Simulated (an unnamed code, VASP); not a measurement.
## Two plane-wave programs on C

```
C
1.0
     1.22805   -2.12706    0.00000
     1.22805    2.12706    0.00000
     0.00000    0.00000    7.17327
C
4
Direct
  0.08338 0.91662 0.75314
  0.58338 0.41662 0.24686
  0.91662 0.08338 0.24686
  0.41662 0.58338 0.75314
```

Alike in both runs: task relaxation of cell and atoms; functional PBE; k mesh 18 × 18 × 6; occupations gaussian, width 0.1 eV; no spin polarisation.

|  | VASP | unnamed code |
| --- | --- | --- |
| version | VASP 6.6.1 | unnamed code |
| potentials or method | VASP PAW PBE potentials, release 64 (C), cutoff 600 eV | scalar-relativistic, plane waves, PAW |
| valence electrons in the cell | 16 | 16 |

```csv
,VASP,unnamed code,unnamed code less VASP
"gap on the k mesh at the Fermi level, each at its own relaxed structure (eV)",none,none,-
relaxed volume (Å³/atom),10.82,11.23,+0.414
relaxed length of the cell vector where the two differ most in proportion (Å),8.208,8.529,+0.3203
```

A gap of «none» marks a metal or a gap that the smearing closes.

Noted on VASP's run: the volume moved by over 15 %.

Time and hardware:

- unnamed code: 264 s of wall time on 1 thread of an Arm Neoverse V1, started by `dft run input.yaml --threads 1 --pin off --max-ram 2560MiB --backend cpu --events-out ev --progress --plain --runs-dir out`.

Each run was timed once on a shared host, so it is rough. The unnamed code's time covers its whole relaxation, of 24 steps. The unnamed code was a development build.
